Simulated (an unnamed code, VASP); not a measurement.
# Na2IBr in VASP and in the unnamed code

Contents of INCAR:

```
PREC = Accurate ; ENCUT = 520
EDIFF = 1E-6 ; ISMEAR = 0
SIGMA = 0.01 ; LREAL = False
LASPH = True ; NELM = 80
ALGO = Normal ; ISIF = 2
LWAVE = False ; LCHARG = False
GGA = PE ; NBANDS = 22
```

File KPOINTS:

```
regular mesh
0
Gamma
  6 6 6
```

Contents of POSCAR:

```
Na2IBr
1.0
    2.2444584744      1.2958387044      7.3261711640
   -2.2444584744      1.2958387044      7.3261711640
    0.0000000000     -2.5916774088      7.3261711640
Br I Na
1 1 2
Direct
    1.0000000000      0.0000000000      0.0000000000
    0.5000000000      0.5000000000      0.5000000000
    0.2559007394      0.2559007394      0.2559007394
    0.7440992606      0.7440992606      0.7440992606
```

Input for the unnamed code:

```yaml
crystal:
  lattice:
    - [2.2444584744, 1.2958387044, 7.326171164]
    - [-2.2444584744, 1.2958387044, 7.326171164]
    - [0.0, -2.5916774088, 7.326171164]
  atoms:
    - { symbol: Br, position: [1.0, 0.0, 0.0] }
    - { symbol: I, position: [0.5, 0.5, 0.5] }
    - { symbol: Na, position: [0.2559007394, 0.2559007394, 0.2559007394] }
    - { symbol: Na, position: [0.7440992606, 0.7440992606, 0.7440992606] }
kpoints:
  mp_grid: { grid: [6, 6, 6] }
hamiltonian:
  xc: pbe
scf:
  occupations: { method: fixed }
  n_extra_bands: 5
output:
  forces: true
  stress: true
  eigenvalues: true
```

Alike in both runs: task single point; functional PBE; k mesh 6 × 6 × 6; no spin polarisation.

|  | VASP | unnamed code |
| --- | --- | --- |
| version | VASP 6.6.1 | unnamed code |
| potentials or method | VASP PAW PBE potentials, release 64 (Br, I, Na_pv) | plane waves, PAW |
| plane-wave cutoff (eV) | 520 | 420 |
| occupations | gaussian, width 0.01 eV | fixed |
| valence electrons in the cell | 28 | 42 |

```tsv
	VASP	unnamed code	unnamed code less VASP
gap on the k mesh at the Fermi level (eV)	3.22	3.22	+0.003
pressure (GPa)	-0.4	-0.4	0.00
```

VASP's potentials hold 28 valence electrons a cell and the unnamed code's 42, so a difference there can come from the potentials and not from the codes.

Spin-orbit coupling is off throughout.

How long it took:

- unnamed code: 8.1 s of wall time on 2 threads of an Arm Neoverse V2, started by `dft run input.yaml --threads 2 --pin off --max-ram 2764MiB --backend cpu --events-out ev --progress --plain --runs-dir out`.

Each time is that of a single run on a host shared with other jobs, which can slow it. A run may also have computed things that aren't shown. The unnamed code was a development build. These times show the scale of the cost.
